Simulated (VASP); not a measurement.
Here is a VASP 6.6.1 calculation.

File INCAR:

```
SYSTEM = Be
PREC     = Accurate       ! precision mode
ENCUT    = 600            ! plane-wave cutoff, eV
EDIFF    = 1E-6           ! SCF threshold, eV
ISMEAR   = -1             ! smearing method
SIGMA    = 0.05           ! smearing width, eV
LREAL    = .False.        ! projectors in reciprocal space
LASPH    = .True.         ! aspherical terms in the spheres
NELM     = 120            ! most SCF steps
ALGO     = Normal         ! electronic algorithm
ISIF     = 2              ! what is computed and relaxed
LWAVE    = .False.        ! write WAVECAR
LCHARG   = .False.        ! write CHGCAR
GGA      = PS             ! functional
NBANDS   = 7              ! bands
GGA_COMPAT= .False.
```

File KPOINTS:

```
Automatic mesh
0
Gamma
  26 26 26
  0 0 0
```

Contents of POSCAR:

```
Be
1.0
   -1.2463569388      1.2463569388      1.2463569388
    1.2463569388     -1.2463569388      1.2463569388
    1.2463569388      1.2463569388     -1.2463569388
Be
1
Direct
    0.0000000000      0.0000000000      0.0000000000
```

Potentials or basis: VASP PAW PBE potentials, release 64 (Be).

Run with:

```sh
$ cat potpaw_PBE.64/Be/POTCAR > POTCAR
$ mpirun -np 1 vasp_std > vasp.out
```

(1) What does it give for the band gap on the k mesh?

(2) What does it give for the pressure?

## Answers

(1) zero (bands 1 and 2 overlap by 5.36 eV).

(2) 0.4 GPa.

Caveat: the PAW data sets were made with another functional, which shifts forces and pressure a little.

The PBEsol single point behind this took 19 s on one MPI rank of Intel Xeon 8481C. The host was shared with other jobs, which can slow a run.
